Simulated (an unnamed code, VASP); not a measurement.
InSe: VASP beside the unnamed code

```
In Se
1.0
     4.04360    0.00000    0.00000
    -2.02180    3.50186    0.00000
     0.00000    0.00000   16.76153
In Se
4 4
Direct
  0.33333 0.66667 0.16651
  0.66667 0.33333 0.66651
  0.33333 0.66667 0.33349
  0.66667 0.33333 0.83349
  0.33333 0.66667 0.59024
  0.66667 0.33333 0.09024
  0.33333 0.66667 0.90976
  0.66667 0.33333 0.40976
```

Alike in both runs: task relaxation of cell and atoms; functional PBE; dispersion D3(BJ); k mesh 12 × 12 × 2; occupations gaussian, width 0.02 eV; no spin polarisation.

```csv
,VASP,unnamed code
version,VASP 6.6.1,unnamed code
potentials or method,"VASP PAW PBE potentials, release 64 (In_d, Se)","scalar-relativistic, plane waves, PAW"
plane-wave cutoff (eV),600,420
valence electrons in the cell,76,116
```

```csv
,VASP,unnamed code,unnamed code less VASP
"gap on the k mesh at the Fermi level, each at its own relaxed structure (eV)",0.36,0.37,+0.004
relaxed volume (Å³/atom),29.53,29.50,-0.038
relaxed length of the cell vector where the two differ most in proportion (Å),16.784,16.762,-0.0214
```

VASP's potentials hold 76 valence electrons a cell and the unnamed code's 116, so a difference there can come from the potentials and not from the codes.

Run times:

|  | VASP | unnamed code |
| --- | --- | --- |
| wall time | not given | 41 s |
| run on | 2 cores (one MPI rank each) | 4 threads |
| processor | AMD EPYC 9R45 (Zen 5) | Intel Xeon Platinum 8259CL (Skylake/Cascade Lake) |
| launch command | `mpirun -np 2 vasp_std > vasp.out` | `dft run input.yaml --threads 4 --pin off --max-ram 10240MiB --backend cpu --events-out ev --progress --plain --runs-dir out` |

Each run was timed once on a host shared with other jobs, which can slow it. The unnamed code's time covers its whole relaxation, of 5 steps. The unnamed code was a development build.
